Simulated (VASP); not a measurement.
# Al (I4/mmm) in VASP: further runs

Al is run at these levels: PBEsol; tasks: single point.

Program: VASP 6.6.1. These are calculated values, not measurements. Logs are shortened: lines on timing, memory, paths and dates and some standing lists are left out, and cuts for length are marked.

### Step 1. The cell of the first run

The structure is tetragonal, space group I4/mmm (No. 139). Conventional cell: a = 2.977 Å, b = 2.977 Å, c = 3.724 Å, α = 90.00°, β = 90.00°, γ = 90.00°. Al (site symmetry 4/mmm) has 14 Al at 2.81 to 3.72 Å within 3.8 Å.

### Step 2. Single point, PBEsol

INCAR

```
ALGO = Normal ; EDIFF = 1E-6
ENCUT = 500 ; GGA = PS
GGA_COMPAT = F ; ISIF = 2
ISMEAR = -1 ; LASPH = T
LCHARG = F ; LREAL = F
LWAVE = F ; NBANDS = 8
NELM = 120 ; PREC = Accurate
SIGMA = 0.15
```

KPOINTS

```
k-points
0
Gamma
  20 20 20
```

POSCAR

```
Al
1.0
    0.0000000000      2.1049392000      1.8620616000
    2.1049392000      0.0000000000      1.8620616000
    2.1049392000      2.1049392000      0.0000000000
Al
1
Direct
    0.0000000000      0.0000000000      0.0000000000
```

Potentials or basis: VASP PAW PBE potentials, release 64 (Al).

Started as:

```
$ cat potpaw_PBE.64/Al/POTCAR > POTCAR
$ mpirun -np 1 vasp_std > vasp.out
```

OUTCAR:

```text
EDIFF = 1E-6
   ENCUT = 500
   GGA = PS
   ISIF = 2
   ISMEAR = -1
   LASPH = T
   LREAL = F
   NELM = 120
   PREC = Accurate

 ion  position               nearest neighbor table
   1  0.000  0.000  0.000-

  LATTYP: Found a body centered tetragonal cell.
 ALAT       =     2.9768335646
 C/A-ratio  =     1.2510350744

  Lattice vectors:

 A1 = (   0.0000000000,  -2.1049392000,  -1.8620616000)
 A2 = (   0.0000000000,   2.1049392000,  -1.8620616000)
 A3 = (   2.1049392000,   0.0000000000,   1.8620616000)

Analysis of symmetry for initial positions (statically):
=====================================================================
 Subroutine PRICEL returns:
 Original cell was already a primitive cell.

 Routine SETGRP: Setting up the symmetry group for a
 body centered tetragonal supercell.

 Subroutine GETGRP returns: Found 16 space group operations
 (whereof 16 operations were pure point group operations)
 out of a pool of 16 trial point group operations.

The static configuration has the point symmetry D_4h.

Analysis of symmetry for dynamics (positions and initial velocities):
=====================================================================
 Subroutine PRICEL returns:
 Original cell was already a primitive cell.

 Routine SETGRP: Setting up the symmetry group for a
 body centered tetragonal supercell.

 Subroutine GETGRP returns: Found 16 space group operations
 (whereof 16 operations were pure point group operations)
 out of a pool of 16 trial point group operations.

The dynamic configuration has the point symmetry D_4h.

 Subroutine INISYM returns: Found 16 space group operations
 (whereof 16 operations are pure point group operations),
 and found     1 'primitive' translations

----------------------------------------------------------------------------------------

                                     Primitive cell

  volume of cell :      16.5007

  direct lattice vectors                    reciprocal lattice vectors
     0.000000000  2.104939200  1.862061600    -0.237536552  0.237536552  0.268519581
     2.104939200  0.000000000  1.862061600     0.237536552 -0.237536552  0.268519581
     2.104939200  2.104939200  0.000000000     0.237536552  0.237536552 -0.268519581

  length of vectors
     2.810345608  2.810345608  2.976833565     0.430058127  0.430058127  0.430058127

  position of ions in fractional coordinates (direct lattice)
     0.000000000  0.000000000  0.000000000

  ion indices of the primitive-cell ions
   primitive index   ion index
                 1           1

----------------------------------------------------------------------------------------

 KPOINTS: k-points

Automatic generation of k-mesh.
 Grid dimensions read from file:
 generate k-points for:   20   20   20

 Generating k-lattice:

  Cartesian coordinates                     Fractional coordinates (reciprocal lattice)
    -0.011876828  0.011876828  0.013425979     0.050000000  0.000000000  0.000000000
     0.011876828 -0.011876828  0.013425979     0.000000000  0.050000000  0.000000000
     0.011876828  0.011876828 -0.013425979     0.000000000  0.000000000  0.050000000

  Length of vectors
     0.021502906  0.021502906  0.021502906

  Shift w.r.t. Gamma in fractional coordinates (k-lattice)
     0.000000000  0.000000000  0.000000000

 Subroutine IBZKPT returns following result:
 ===========================================

 Found    641 irreducible k-points:

 Following reciprocal coordinates:
            Coordinates               Weight
  0.000000  0.000000  0.000000      1.000000
  0.050000  0.000000  0.000000      8.000000
  0.100000 -0.000000  0.000000      8.000000
  0.150000  0.000000  0.000000      8.000000
  0.200000 -0.000000  0.000000      8.000000
  0.250000 -0.000000  0.000000      8.000000
[... 16 lines left out ...]
 -0.400000  0.050000  0.000000      8.000000
 -0.350000  0.050000  0.000000      8.000000
 [... further k-points ...]
   k-points           NKPTS =    641   k-points in BZ     NKDIM =    641   number of bands    NBANDS=      8
   number of dos      NEDOS =    301   number of ions     NIONS =      1
   total plane-waves  NPLWV =   9600
   dimension x,y,z NGX =    20 NGY =   20 NGZ =   24
   dimension x,y,z NGXF=    40 NGYF=   40 NGZF=   48
   ions per type =               1
   NGX,Y,Z   is equivalent  to a cutoff of  11.83, 11.83, 13.40 a.u.
   NGXF,Y,Z  is equivalent  to a cutoff of  23.66, 23.66, 26.81 a.u.
 SYSTEM =  unknown system
   PREC   = accura    normal or accurate (medium, high low for compatibility)
   ISTART =      0    job   : 0-new  1-cont  2-samecut
   ICHARG =      2    charge: 1-file 2-atom 10-const
   ISPIN  =      1    spin polarized calculation?
   LNONCOLLINEAR =      F non collinear calculations
   LSORBIT =      F    spin-orbit coupling
   LASPH  =      T    aspherical Exc in radial PAW
   ENCUT  =  500.0 eV  36.75 Ry    6.06 a.u.   5.12  5.12  5.43*2*pi/ulx,y,z
   NELM   =    120;   NELMIN=  2; NELMDL= -5     # of ELM steps
   EDIFF  = 0.1E-05   stopping-criterion for ELM
   LREAL  =      F    real-space projection
   EDIFFG = 0.1E-04   stopping-criterion for IOM
   NSW    =      0    number of steps for IOM
   IBRION =     -1    ionic relax: 0-MD 1-quasi-New 2-CG
   NFREE  =      0    steps in history (QN), initial steepest desc. (CG)
   ISIF   =      2    stress and relaxation
   ISYM   =      2    0-nonsym 1-usesym 2-fastsym
   POTIM  = 0.5000    time-step for ionic-motion
   TEBEG  =    0.0;   TEEND  =   0.0 temperature during run
   PSTRESS=    0.0 pullay stress
   NELECT =       3.0000    total number of electrons
   NUPDOWN=      -1.0000    fix difference up-down
   EMIN   =  10.00;   EMAX   =-10.00  energy-range for DOS
   EFERMI =   0.00;   METHOD = LEGACY
   ISMEAR =    -1;   SIGMA  =   0.15  broadening in eV -4-tet -1-fermi 0-gaus
   EFERMI_NEDOS =   21; number of points for ismear=-14 and -15
   IALGO  =     38    algorithm
   IMIX   =      4    mixing-type and parameters
     AMIX     =   0.40;   BMIX     =  1.00
     AMIX_MAG =   1.60;   BMIX_MAG =  1.00
  volume/ion in A,a.u.               =      16.50       111.35
  Fermi-wavevector in a.u.,A,eV,Ry     =   0.927429  1.752587 11.702715  0.860125
  Thomas-Fermi vector in A             =   2.053498
   LORBIT       =      0    0 simple, 1 ext, 2 COOP (PROOUT), +10 PAW based schemes
   GGA     = PS    functional components
   LHFCALC =     F    Hartree Fock is set to
   AEXX    =    0.0000 exact exchange contribution
   IVDW    =     0    specifies the selected vdW correction
   LEPSILON=     F    determine dielectric tensor
   LRPA    =     F    only Hartree local field effects (RPA)
 non-spin polarized calculation
  energy-cutoff  :      500.00
  volume of cell :       16.50
 maximum number of plane-waves:       434
   NGX = 11   NGY = 11   NGZ = 11

 number of electron       3.0000000 magnetization

 Free energy of the ion-electron system (eV)
  ---------------------------------------------------
  ext. energy  EPLUGINS =         0.00000000
  ---------------------------------------------------
  free energy    TOTEN  =        -4.08128191 eV

  energy without entropy =       -4.05287219  energy(sigma->0) =       -4.06707705

 E-fermi :   7.9238     XC(G=0): -10.2571

 val. band max:        7.8850499663   @ k =  -0.3000   0.4000   0.1000
 cond. band min:       7.9368929499   @ k =   0.5000   0.1000   0.2500
 fundamental gap:      0.0518429836
 Fermi energy:         7.9237856609

 k-point     1 :       0.0000    0.0000    0.0000
  band No.  band energies     occupation
      1      -3.1791      2.00000
      2      20.3263      0.00000
      3      20.3263      0.00000
      4      21.5697      0.00000
      5      21.8916      0.00000
      6      22.2710      0.00000
      7      22.2710      0.00000
      8      24.6742      0.00000

 k-point     2 :       0.0500    0.0000    0.0000
  band No.  band energies     occupation
      1      -3.1107      2.00000
      2      19.2782      0.00000
      3      20.0367      0.00000
      4      20.9888      0.00000
      5      22.2736      0.00000
      6      22.6260      0.00000
      7      22.8146      0.00000
      8      24.6699      0.00000

 k-point     3 :       0.1000   -0.0000    0.0000
  band No.  band energies     occupation
      1      -2.9056      2.00000
      2      17.3721      0.00000
      3      19.4919      0.00000
      4      20.4743      0.00000
      5      22.7936      0.00000
      6      23.0708      0.00000
      7      23.1203      0.00000
      8      24.2812      0.00000

 k-point     4 :       0.1500    0.0000    0.0000
  band No.  band energies     occupation
      1      -2.5645      2.00000
      2      15.3618      0.00000
      3      18.9557      0.00000
      4      20.0686      0.00000
      5      22.4975      0.00000
      6      22.8024      0.00000
      7      23.7117      0.00000
      8      25.0083      0.00000

 k-point     5 :       0.2000   -0.0000    0.0000
  band No.  band energies     occupation
      1      -2.0883      2.00000
      2      13.3853      0.00000
      3      18.4983      0.00000
      4      19.7528      0.00000
      5      21.6181      0.00000
      6      22.7272      0.00000
      7      23.5625      0.00000
      8      25.2841      0.00000
[... 177 lines left out ...]
 k-point    22 :      -0.4500    0.0500    0.0000
  band No.  band energies     occupation
      1       2.5833      2.00000
      2       4.6370      2.00000
      3      17.1884      0.00000
      4      19.0522      0.00000
      5      19.2698      0.00000
      6      19.5811      0.00000
      7      23.0015      0.00000
      8      26.9751      0.00000

 k-point    23 :      -0.4000    0.0500    0.0000
  band No.  band energies     occupation
      1       1.4349      2.00000
      2       6.0913      1.99999
      3      17.5969      0.00000
      4      18.9399      0.00000
      5      19.2080      0.00000
      6      19.7163      0.00000
      7      22.7057      0.00000
      8      27.7756      0.00000

 k-point    24 :      -0.3500    0.0500    0.0000
  band No.  band energies     occupation
      1       0.4084      2.00000
      2       7.6620      1.70264
      3      18.1138      0.00000
      4      18.9359      0.00000
      5      18.9488      0.00000
      6      20.2670      0.00000
      7      22.5480      0.00000
      8      28.6505      0.00000

 [... further k-points ...]

------------------------ aborting loop because EDIFF is reached ----------------------------------------

  FORCE on cell =-STRESS in cart. coord.  units (eV):
  Direction    XX          YY          ZZ          XY          YZ          ZX
  --------------------------------------------------------------------------------------
  -------------------------------------------------------------------------------------
  Total       -0.2671674     -0.2671674      0.3536139      0.0000000     -0.0000000     -0.0000000
  in kB      -25.9412541    -25.9412541     34.3349732      0.0000000     -0.0000000     -0.0000000
  external PRESSURE =      -5.8491784 kB  Pullay stress =       0.0000000 kB

 VOLUME and BASIS-vectors are now :
 -----------------------------------------------------------------------------
  energy-cutoff  :      500.00
  volume of cell :       16.50
      direct lattice vectors                 reciprocal lattice vectors
     0.000000000  2.104939200  1.862061600    -0.237536552  0.237536552  0.268519581
     2.104939200  0.000000000  1.862061600     0.237536552 -0.237536552  0.268519581
     2.104939200  2.104939200  0.000000000     0.237536552  0.237536552 -0.268519581

 POSITION                                       TOTAL-FORCE (eV/Angst)
 -----------------------------------------------------------------------------------
      0.00000      0.00000      0.00000        -0.000000      0.000000      0.000000
 -----------------------------------------------------------------------------------
    total drift:                               -0.000000      0.000000      0.000000

  FREE ENERGIE OF THE ION-ELECTRON SYSTEM (eV)
  ---------------------------------------------------
  free  energy   TOTEN  =        -4.0812819093 eV

  energy  without entropy=       -4.0528721922  energy(sigma->0) =       -4.06707705
```

Wall time 51 s (1 thread of Intel Xeon (Emerald Rapids), shared host); peak memory 0.17 GiB.

What came out:

- Free energy: -4.0813 eV
- Pressure: -0.6 GPa
- Band gap on the k mesh: zero (an odd number of electrons rules out a gap without spin polarisation)

Levels at points of the mesh, in eV from the Fermi level:
```csv
k point,band 1,band 2,band 3,band 4,band 5
"(0.00, 0.00, 0.00)",-11.10,12.40,12.40,13.65,13.97
"(0.50, 0.00, 0.00)",-4.54,-4.29,10.04,10.17,11.73
"(0.50, 0.50, 0.00)",-1.55,0.14,4.18,4.18,4.38
"(0.50, 0.00, 0.50)",-3.45,-2.40,5.94,6.13,6.91
```

Caveat: the stress differs along the axes, from -3 to 3 GPa; the PAW data sets were made with another functional, which shifts forces and pressure a little.

[end of part 1 of 2]

The gap in the log of VASP goes by the Fermi energy; the results here count the filled bands.